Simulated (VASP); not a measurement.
# W (I4/mmm) in VASP: single point with r2SCAN

Aim: the single point of W with r2SCAN.

Program: VASP 6.6.1. These are calculated values, not measurements. Logs are shortened: lines on timing, memory, paths and dates and some standing lists are left out, and cuts for length are marked.

## 1. The cell of the first run

The structure is tetragonal, space group I4/mmm (No. 139). Conventional cell: a = 3.101 Å, b = 3.101 Å, c = 4.060 Å, α = 90.00°, β = 90.00°, γ = 90.00°. W (site symmetry 4/mmm) has 12 W at 2.99 to 3.10 Å within 3.9 Å.

## 2. Single point, r2SCAN (strain +0.080 along x and y, +0.000 along z)

File POSCAR:

```
W
1.0
    0.0000000000      2.1924000000      2.0300000000
    2.1924000000      0.0000000000      2.0300000000
    2.1924000000      2.1924000000      0.0000000000
W
1
Direct
    0.0000000000      0.0000000000      0.0000000000
```

File INCAR.step1:

```
SYSTEM = W
  PREC = Accurate
  ENCUT = 520
  ISMEAR = 0
  SIGMA = 0.15
  LREAL = .FALSE.
  LASPH = .TRUE.
  NELM = 60
  NBANDS = 13
  GGA = PE
  ALGO = Normal
  EDIFF = 1E-4
  LWAVE = .TRUE.
  LCHARG = .FALSE.
```

File INCAR.step2:

```
SYSTEM = W
  PREC = Accurate
  ENCUT = 520
  EDIFF = 1E-6
  ISMEAR = 0
  SIGMA = 0.15
  LREAL = .FALSE.
  LASPH = .TRUE.
  NELM = 60
  ALGO = Normal
  ISIF = 2
  LWAVE = .FALSE.
  LCHARG = .TRUE.
  METAGGA = R2SCAN
  LMIXTAU = .TRUE.
  LELF = .TRUE.
  LVHAR = .TRUE.
  NBANDS = 13
  ISTART = 1
```

File KPOINTS:

```
regular mesh
0
G
  20 20 20
  0 0 0
```

Potentials or basis: VASP PAW PBE potentials, release 64 (W_sv).

Command:

```sh
$ cat potpaw_PBE.64/W_sv/POTCAR > POTCAR
$ cp INCAR.step1 INCAR
$ mpirun -np 1 vasp_std > vasp.out
$ cp INCAR.step2 INCAR
$ mpirun -np 1 vasp_std > vasp.out
```

OUTCAR:

```text
SYSTEM = W
   PREC = Accurate
   ENCUT = 520
   EDIFF = 1E-6
   ISMEAR = 0
   LREAL = .FALSE.
   LASPH = .TRUE.
   NELM = 60
   ISIF = 2
   METAGGA = R2SCAN
   ISTART = 1

 ion  position               nearest neighbor table
   1  0.000  0.000  0.000-

  LATTYP: Found a body centered tetragonal cell.
 ALAT       =     3.1005218141
 C/A-ratio  =     1.3094570022

  Lattice vectors:

 A1 = (   0.0000000000,  -2.1924000000,  -2.0300000000)
 A2 = (   0.0000000000,   2.1924000000,  -2.0300000000)
 A3 = (   2.1924000000,   0.0000000000,   2.0300000000)

Analysis of symmetry for initial positions (statically):
=====================================================================
 Subroutine PRICEL returns:
 Original cell was already a primitive cell.

 Routine SETGRP: Setting up the symmetry group for a
 body centered tetragonal supercell.

 Subroutine GETGRP returns: Found 16 space group operations
 (whereof 16 operations were pure point group operations)
 out of a pool of 16 trial point group operations.

The static configuration has the point symmetry D_4h.

Analysis of symmetry for dynamics (positions and initial velocities):
=====================================================================
 Subroutine PRICEL returns:
 Original cell was already a primitive cell.

 Routine SETGRP: Setting up the symmetry group for a
 body centered tetragonal supercell.

 Subroutine GETGRP returns: Found 16 space group operations
 (whereof 16 operations were pure point group operations)
 out of a pool of 16 trial point group operations.

The dynamic configuration has the point symmetry D_4h.

 Subroutine INISYM returns: Found 16 space group operations
 (whereof 16 operations are pure point group operations),
 and found     1 'primitive' translations

----------------------------------------------------------------------------------------

                                     Primitive cell

  volume of cell :      19.5149

  direct lattice vectors                    reciprocal lattice vectors
     0.000000000  2.192400000  2.030000000    -0.228060573  0.228060573  0.246305419
     2.192400000  0.000000000  2.030000000     0.228060573 -0.228060573  0.246305419
     2.192400000  2.192400000  0.000000000     0.228060573  0.228060573 -0.246305419

  length of vectors
     2.987895206  2.987895206  3.100521814     0.405819676  0.405819676  0.405819676

  position of ions in fractional coordinates (direct lattice)
     0.000000000  0.000000000  0.000000000

  ion indices of the primitive-cell ions
   primitive index   ion index
                 1           1

----------------------------------------------------------------------------------------

 KPOINTS: regular mesh

Automatic generation of k-mesh.
 Grid dimensions read from file:
 generate k-points for:   20   20   20

 Generating k-lattice:

  Cartesian coordinates                     Fractional coordinates (reciprocal lattice)
    -0.011403029  0.011403029  0.012315271     0.050000000  0.000000000  0.000000000
     0.011403029 -0.011403029  0.012315271     0.000000000  0.050000000  0.000000000
     0.011403029  0.011403029 -0.012315271     0.000000000  0.000000000  0.050000000

  Length of vectors
     0.020290984  0.020290984  0.020290984

  Shift w.r.t. Gamma in fractional coordinates (k-lattice)
     0.000000000  0.000000000  0.000000000

 Subroutine IBZKPT returns following result:
 ===========================================

 Found    641 irreducible k-points:

 Following reciprocal coordinates:
            Coordinates               Weight
  0.000000  0.000000  0.000000      1.000000
  0.050000  0.000000  0.000000      8.000000
  0.100000  0.000000  0.000000      8.000000
  0.150000  0.000000  0.000000      8.000000
  0.200000  0.000000  0.000000      8.000000
  0.250000  0.000000  0.000000      8.000000
[... 16 lines left out ...]
 -0.400000  0.050000  0.000000      8.000000
 -0.350000  0.050000  0.000000      8.000000
 [... further k-points ...]
   k-points           NKPTS =    641   k-points in BZ     NKDIM =    641   number of bands    NBANDS=     13
   number of dos      NEDOS =    301   number of ions     NIONS =      1
   total plane-waves  NPLWV =  13824
   dimension x,y,z NGX =    24 NGY =   24 NGZ =   24
   dimension x,y,z NGXF=    48 NGYF=   48 NGZF=   48
   ions per type =               1
   NGX,Y,Z   is equivalent  to a cutoff of  13.35, 13.35, 12.87 a.u.
   NGXF,Y,Z  is equivalent  to a cutoff of  26.71, 26.71, 25.74 a.u.
 SYSTEM =  W
   PREC   = accura    normal or accurate (medium, high low for compatibility)
   ISTART =      1    job   : 0-new  1-cont  2-samecut
   ICHARG =      0    charge: 1-file 2-atom 10-const
   ISPIN  =      1    spin polarized calculation?
   LNONCOLLINEAR =      F non collinear calculations
   LSORBIT =      F    spin-orbit coupling
   LASPH  =      T    aspherical Exc in radial PAW
   ENCUT  =  520.0 eV  38.22 Ry    6.18 a.u.   5.56  5.56  5.76*2*pi/ulx,y,z
   NELM   =     60;   NELMIN=  2; NELMDL=  0     # of ELM steps
   EDIFF  = 0.1E-05   stopping-criterion for ELM
   LREAL  =      F    real-space projection
[... 7 lines left out ...]
   TEBEG  =    0.0;   TEEND  =   0.0 temperature during run
   PSTRESS=    0.0 pullay stress
   NELECT =      14.0000    total number of electrons
   NUPDOWN=      -1.0000    fix difference up-down
   EMIN   =  10.00;   EMAX   =-10.00  energy-range for DOS
   EFERMI =   0.00;   METHOD = LEGACY
   ISMEAR =     0;   SIGMA  =   0.15  broadening in eV -4-tet -1-fermi 0-gaus
   EFERMI_NEDOS =   21; number of points for ismear=-14 and -15
   IALGO  =     38    algorithm
   IMIX   =      4    mixing-type and parameters
     AMIX     =   0.40;   BMIX     =  1.00
     AMIX_MAG =   1.60;   BMIX_MAG =  1.00
  volume/ion in A,a.u.               =      19.51       131.69
  Fermi-wavevector in a.u.,A,eV,Ry     =   1.465533  2.769456 29.222420  2.147787
  Thomas-Fermi vector in A             =   2.581379
   LORBIT       =      0    0 simple, 1 ext, 2 COOP (PROOUT), +10 PAW based schemes
   METAGGA = R2SCAN    functional components
   LHFCALC =     F    Hartree Fock is set to
   AEXX    =    0.0000 exact exchange contribution
   IVDW    =     0    specifies the selected vdW correction
   LEPSILON=     F    determine dielectric tensor
   LRPA    =     F    only Hartree local field effects (RPA)
 non-spin polarized calculation
 Gauss-broadening in eV      SIGMA  =   0.15
  energy-cutoff  :      520.00
  volume of cell :       19.51
 maximum number of plane-waves:       542
   NGX = 11   NGY = 11   NGZ = 11

 number of electron      14.0000000 magnetization

 Free energy of the ion-electron system (eV)
  ---------------------------------------------------
  ext. energy  EPLUGINS =         0.00000000
  ---------------------------------------------------
  free energy    TOTEN  =       -50.42961516 eV

  energy without entropy =      -50.41790026  energy(sigma->0) =      -50.42375771

 E-fermi :   8.2928     XC(G=0): -13.6583

 val. band max:        8.2912871881   @ k =  -0.3000   0.1000   0.0500
 cond. band min:       8.2962963083   @ k =  -0.3000   0.2000   0.0500
 fundamental gap:      0.0050091202
 Fermi energy:         8.2928205021

 k-point     1 :       0.0000    0.0000    0.0000
  band No.  band energies     occupation
      1     -67.8790      2.00000
      2     -30.9919      2.00000
      3     -30.9919      2.00000
      4     -30.9629      2.00000
      5      -0.4174      2.00000
      6       7.4177      2.00000
      7       7.4177      2.00000
      8       8.4043      0.29310
      9       9.6934      0.00000
     10      10.9388      0.00000
     11      21.3306      0.00000
     12      25.3243      0.00000
     13      25.3243      0.00000

 k-point     2 :       0.0500    0.0000    0.0000
  band No.  band energies     occupation
      1     -67.8777      2.00000
      2     -31.0045      2.00000
      3     -30.9951      2.00000
      4     -30.9688      2.00000
      5      -0.3226      2.00000
      6       7.3949      2.00000
      7       7.4594      2.00000
      8       8.3969      0.32636
      9       9.6718      0.00000
     10      10.8930      0.00000
     11      21.5137      0.00000
     12      25.1225      0.00000
     13      25.4876      0.00000

 k-point     3 :       0.1000    0.0000    0.0000
  band No.  band energies     occupation
      1     -67.8738      2.00000
      2     -31.0503      2.00000
      3     -31.0045      2.00000
      4     -30.9769      2.00000
      5      -0.0441      2.00000
      6       7.3032      2.00000
      7       7.5666      2.00000
      8       8.4096      0.27077
      9       9.6321      0.00000
     10      10.7749      0.00000
     11      22.0208      0.00000
     12      24.4076      0.00000
     13      25.9654      0.00000
[... 305 lines left out ...]
 k-point    23 :      -0.4000    0.0500    0.0000
  band No.  band energies     occupation
      1     -67.8278      2.00000
      2     -31.6029      2.00000
      3     -31.1119      2.00000
      4     -31.0430      2.00000
      5       3.1048      2.00000
      6       7.2435      2.00000
      7       7.4874      2.00000
      8       8.2564      1.26898
      9      11.8256      0.00000
     10      12.0380      0.00000
     11      17.5191      0.00000
     12      21.3532      0.00000
     13      26.4236      0.00000

 k-point    24 :      -0.3500    0.0500    0.0000
  band No.  band energies     occupation
      1     -67.8334      2.00000
      2     -31.5371      2.00000
      3     -31.0967      2.00000
      4     -31.0397      2.00000
      5       2.8645      2.00000
      6       7.0722      2.00000
      7       7.3682      2.00000
      8       8.2864      1.04843
      9      11.2202      0.00000
     10      11.7579      0.00000
     11      18.6689      0.00000
     12      21.9490      0.00000
     13      27.3526      0.00000

 [... further k-points ...]

------------------------ aborting loop because EDIFF is reached ----------------------------------------

  FORCE on cell =-STRESS in cart. coord.  units (eV):
  Direction    XX          YY          ZZ          XY          YZ          ZX
  --------------------------------------------------------------------------------------
  -------------------------------------------------------------------------------------
  Total       -3.8345672     -3.8345672     -6.2132661      0.0000000      0.0000000      0.0000000
  in kB     -314.8192734   -314.8192734   -510.1112637      0.0000000      0.0000000      0.0000000
  external PRESSURE =    -379.9166035 kB  Pullay stress =       0.0000000 kB

 VOLUME and BASIS-vectors are now :
 -----------------------------------------------------------------------------
  energy-cutoff  :      520.00
  volume of cell :       19.51
      direct lattice vectors                 reciprocal lattice vectors
     0.000000000  2.192400000  2.030000000    -0.228060573  0.228060573  0.246305419
     2.192400000  0.000000000  2.030000000     0.228060573 -0.228060573  0.246305419
     2.192400000  2.192400000  0.000000000     0.228060573  0.228060573 -0.246305419

 POSITION                                       TOTAL-FORCE (eV/Angst)
 -----------------------------------------------------------------------------------
      0.00000      0.00000      0.00000        -0.000000      0.000000      0.000000
 -----------------------------------------------------------------------------------
    total drift:                               -0.000000      0.000000     -0.000000

  FREE ENERGIE OF THE ION-ELECTRON SYSTEM (eV)
  ---------------------------------------------------
  free  energy   TOTEN  =       -50.4296151575 eV

  energy  without entropy=      -50.4179002620  energy(sigma->0) =      -50.42375771
```

Run time: 2.9 min. Hardware: 1 thread of Intel Xeon 6975P-C (Granite Rapids), shared host; peak memory 0.27 GiB.

What came out:

```yaml
Free_energy: -50.4296 eV
Pressure: -38.0 GPa
Band_gap_on_the_k_mesh: zero (bands 7 and 8 overlap by 3.49 eV)
```

Caveat: the cell differs from its parent crystal (strain +0.080 along x and y, +0.000 along z); the stress differs along the axes, from -51 to -31 GPa; the PAW data sets were made with another functional, which shifts forces and pressure a little; spin-orbit coupling is left out, which moves the levels of the heavy elements.
